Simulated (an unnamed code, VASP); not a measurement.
# One calculation of RbOs2, two programs

Contents of INCAR:

```
PREC     = Accurate       # precision mode
ENCUT    = 600            # plane-wave cutoff, eV
EDIFF    = 1E-6           # SCF threshold, eV
ISMEAR   = 0              # smearing method
SIGMA    = 0.1            # smearing width, eV
LREAL    = F              # projectors in reciprocal space
LASPH    = T              # aspherical terms in the spheres
NELM     = 100            # most SCF steps
ALGO     = Normal         # electronic algorithm
ISIF     = 3              # what is computed and relaxed
LWAVE    = F              # write WAVECAR
LCHARG   = F              # write CHGCAR
GGA      = PE             # functional
IBRION   = 2              # ionic algorithm
NSW      = 100            # ionic steps
EDIFFG   = -0.01          # ionic threshold
```

Contents of KPOINTS:

```
regular mesh
0
Gamma
  12 12 8
```

POSCAR

```
RbOs2
1.0
    4.0491573700      0.0000000000      0.0000000000
   -2.0245786850      3.5066731463      0.0000000000
    0.0000000000      0.0000000000      6.0069569450
Rb Os
1 2
Direct
    0.0000000000      0.0000000000      0.0000000000
    0.6666666667      0.3333333333      0.5324610916
    0.3333333333      0.6666666667      0.4675389084
```

Input for the unnamed code:

```yaml
crystal:
  lattice:
    - [4.04915737, 0.0, 0.0]
    - [-2.024578685, 3.5066731463, 0.0]
    - [0.0, 0.0, 6.006956945]
  atoms:
    - { symbol: Rb, position: [0.0, 0.0, 0.0] }
    - { symbol: Os, position: [0.6666666667, 0.3333333333, 0.5324610916] }
    - { symbol: Os, position: [0.3333333333, 0.6666666667, 0.4675389084] }
basis:
  ecutwfc: 420
kpoints:
  mp_grid: { grid: [12, 12, 8] }
hamiltonian:
  xc: pbe
scf:
  occupations: { method: gaussian, width: 0.1 }
output:
  forces: true
  stress: true
  eigenvalues: true
relax:
  adjacent_minimum: "off"
  f_tol: 0.01
  max_steps: 80
  cell: { stress_tol: 0.05 }
```

Alike in both runs: task relaxation of cell and atoms; functional PBE; k mesh 12 × 12 × 8; occupations gaussian, width 0.1 eV; no spin polarisation.

|  | VASP | unnamed code |
| --- | --- | --- |
| version | VASP 6.6.1 | unnamed code |
| potentials or method | VASP PAW PBE potentials, release 64 (Rb_sv, Os) | scalar-relativistic, plane waves, PAW |
| plane-wave cutoff (eV) | 600 | 420 |
| valence electrons in the cell | 25 | 41 |

VASP gave:

```
gap on the k mesh at the Fermi level, each at its own relaxed structure (eV)  : none
relaxed volume (Å³/atom)                                                      : 28.21
relaxed length of the cell vector where the two differ most in proportion (Å) : 4.039
```

**Question.** What did the unnamed code give for the same quantities?

**Answer.** gap on the k mesh at the Fermi level, each at its own relaxed structure (eV): none; relaxed volume (Å³/atom): 28.33; relaxed length of the cell vector where the two differ most in proportion (Å): 4.047.

A gap of «none» marks a metal or a gap that the smearing closes. VASP's potentials hold 25 valence electrons a cell and the unnamed code's 41, so a difference there can come from the potentials and not from the codes.

Neither program's run includes spin-orbit coupling.

Cost of the runs:

|  | unnamed code | VASP |
| --- | --- | --- |
| wall time | 69 s | not given |
| run on | 1 thread | 1 core |
| processor | Arm Neoverse V1 | Intel Xeon Platinum 8488C (Sapphire Rapids) |
| launch command | `dft run input.yaml --threads 1 --pin off --max-ram 2048MiB --backend cpu --events-out ev --progress --plain --runs-dir out` | `mpirun -np 1 vasp_std > vasp.out` |

Each run was timed once on a host shared with other jobs, which can slow it. The unnamed code's time covers its whole relaxation, of 5 steps. The unnamed code was a development build.
